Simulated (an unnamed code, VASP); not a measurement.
**ZnGe2N: VASP beside the unnamed code**

The input INCAR:

```
PREC = Accurate
ENCUT = 600
EDIFF = 1E-6
ISMEAR = 0
SIGMA = 0.1
LREAL = False
LASPH = True
NELM = 80
ALGO = Normal
ISIF = 3
LWAVE = False
LCHARG = False
GGA = PE
IBRION = 2
NSW = 90
EDIFFG = -0.04
```

The input KPOINTS:

```
regular mesh
0
Gamma
  6 6 4
```

The input POSCAR:

```
ZnGe2N
1.0
    3.0240954200      0.0000000000      0.0000000000
    0.0000000000      3.6011707500      0.0000000000
    0.0000000000      0.0000000000      5.8026202200
Zn Ge N
1 2 1
Direct
    0.0000000000      0.0000000000      0.0000000000
    0.0000000000      0.5000000000      0.2708497900
    0.0000000000      0.5000000000      0.7291502100
    0.5000000000      0.5000000000      0.5000000000
```

Input for the unnamed code:

```yaml
crystal:
  lattice:
    - [3.02409542, 0.0, 0.0]
    - [0.0, 3.60117075, 0.0]
    - [0.0, 0.0, 5.80262022]
  atoms:
    - { symbol: Zn, position: [0.0, 0.0, 0.0] }
    - { symbol: Ge, position: [0.0, 0.5, 0.27084979] }
    - { symbol: Ge, position: [0.0, 0.5, 0.72915021] }
    - { symbol: "N", position: [0.5, 0.5, 0.5] }
basis:
  ecutwfc: 420
kpoints:
  mp_grid: { grid: [6, 6, 4] }
hamiltonian:
  xc: pbe
scf:
  occupations: { method: gaussian, width: 0.1 }
  lower_state_search: "off"
output:
  forces: true
  stress: true
  eigenvalues: true
relax:
  adjacent_minimum: "off"
  f_tol: 0.04
  max_steps: 70
  cell: { stress_tol: 0.4 }
```

Change from the starting cell: species swapped into the CuAgO2 type (Pmmm, No. 47).

Alike in both runs: task relaxation of cell and atoms; functional PBE; k mesh 6 × 6 × 4; occupations gaussian, width 0.1 eV; no spin polarisation.

|  | VASP | unnamed code |
| --- | --- | --- |
| version | VASP 6.6.1 | unnamed code |
| potentials or method | VASP PAW PBE potentials, release 64 (Zn, Ge_d, N) | scalar-relativistic, plane waves, PAW |
| plane-wave cutoff (eV) | 600 | 420 |
| valence electrons in the cell | 45 | 45 |

```tsv
	VASP	unnamed code	unnamed code less VASP
gap on the k mesh at the Fermi level, each at its own relaxed structure (eV)	none	none	-
relaxed volume (Å³/atom)	17.74	17.73	-0.014
relaxed length of the cell vector where the two differ most in proportion (Å)	4.037	4.022	-0.0155
```

A gap of «none» marks a metal or a gap that the smearing closes.

How long it took:

- unnamed code: 48 s of wall time on 1 thread of an Arm Neoverse V2, started by `dft run input.yaml --threads 1 --pin off --max-ram 2560MiB --backend cpu --events-out ev --progress --plain --runs-dir out`.

Each time is that of a single run on a shared host, so it is rough. The unnamed code's time covers its whole relaxation, of 9 steps. The unnamed code was a development build. These times show the scale of the cost.
